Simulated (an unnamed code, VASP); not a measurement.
**SrO in VASP and in the unnamed code**

```
Sr O
1.0
     0.00000    2.56500    2.56500
     2.56500    0.00000    2.56500
     2.56500    2.56500    0.00000
Sr O
1 1
Cartesian
  0.0000 0.0000 0.0000
  2.5650 2.5650 2.5650
```

Alike in both runs: task relaxation of cell and atoms; functional LDA; k mesh 8 × 8 × 8; occupations gaussian, width 0.02 eV; no spin polarisation.

|  | VASP | unnamed code |
| --- | --- | --- |
| version | VASP 6.6.1 | unnamed code |
| potentials or method | VASP PAW LDA potentials, release 64 (Sr_sv, O) | scalar-relativistic, plane waves, PAW |
| plane-wave cutoff (eV) | 600 | 420 |
| valence electrons in the cell | 16 | 16 |

|  | VASP | unnamed code | unnamed code less VASP |
| --- | --- | --- | --- |
| gap on the k mesh at the Fermi level, each at its own relaxed structure (eV) | 3.07 | 3.12 | +0.056 |
| relaxed volume (Å³/atom) | 16.34 | 16.24 | -0.105 |
| relaxed length of the cell vector where the two differ most in proportion (Å) | 3.589 | 3.581 | -0.0077 |

The unnamed code warns that its potentials were made for another functional, while VASP's fit it. LDA's correlation is that of Perdew and Zunger in VASP and of Perdew and Wang (1992) in the unnamed code.

Time and hardware:

- unnamed code: 3.2 s of wall time on 2 threads of an AMD EPYC 7R13 (Zen 3), started by `dft run input.yaml --threads 2 --pin off --max-ram 32768MiB --backend cpu --events-out ev --progress --plain --runs-dir out`.

Each run was timed once on a shared host, so it is rough. The unnamed code's time covers its whole relaxation, of 7 steps. The unnamed code was a development build. These times show the scale of the cost.
